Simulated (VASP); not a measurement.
**Au: relaxation of cell and atoms with LDA**

The system is Au.

```xyz
1
Lattice="0.0000 2.0400 2.0400 2.0400 0.0000 2.0400 2.0400 2.0400 0.0000" Properties=species:S:1:pos:R:3 pbc="T T T"
Au    0.0000    0.0000    0.0000
```

```
Program                : VASP 6.6.1
Task                   : relaxation of cell and atoms
Functional             : LDA
Potentials or basis    : VASP PAW LDA potentials, release 64 (Au)
Cutoff                 : 500 eV
k mesh                 : 18 × 18 × 18
Occupations            : gaussian, width 0.1 eV
Spin                   : no spin polarisation
Dipole correction      : no
Further INCAR settings : ALGO = Normal; EDIFF = 1e-07; IBRION = 2; EDIFFG = -0.002; NSW = 100; ISIF = 3
```

```yaml
Relaxed_volume: 16.63 Å³/atom
Relaxed_cell: a = 2.865 Å, b = 2.865 Å, c = 2.865 Å, α = 60.00°, β = 60.00°, γ = 60.00°
Space_group_after_relaxing_to_0.1_Å: Fm-3m (No. 225)
Energy_gained_by_relaxing: 4.2 meV/atom
Ionic_steps: 6
Pressure_after_relaxing: 0.0 GPa
Band_gap_on_the_k_mesh: zero (an odd number of electrons rules out a gap without spin polarisation)
```

Step by step:
| step | energy change (eV) | largest force (eV/Å) | pressure (GPa) | volume (Å³) |
| --- | --- | --- | --- | --- |
| 1 | 0.0000 | 0.0000 | -3.78 | 16.98 |
| 2 | 0.0107 | 0.0000 | 8.10 | 16.02 |
| 3 | -0.0042 | 0.0000 | -0.05 | 16.63 |
| 4 | -0.0042 | 0.0000 | 0.03 | 16.63 |
| 5 | -0.0042 | 0.0000 | -0.03 | 16.63 |
| 6 | -0.0042 | 0.0000 | 0.00 | 16.63 |

Final structure:
```
Au
1.0
     0.00000    2.02591    2.02591
     2.02591    0.00000    2.02591
     2.02591    2.02591    0.00000
Au
1
Direct
  0.00000 0.00000 0.00000
```

Levels at points of the mesh, in eV from the Fermi level:
```
           k point  band 3  band 4  band 5  band 6  band 7  band 8  band 9
(0.00, 0.00, 0.00)   -4.82   -4.82   -3.22   -3.22   14.47   18.57   18.57
(0.50, 0.00, 0.00)   -4.86   -1.96   -1.96   -1.10    3.21   13.93   17.22
(0.50, 0.50, 0.00)   -1.99   -1.62   -1.62    0.91    5.97   10.01   10.01
```

Run time: 51 s on 1 thread of Intel Xeon 8481C, with other jobs on the host, peak memory 0.17 GiB.

Caveat: spin-orbit coupling is left out, which moves the levels of the heavy elements.
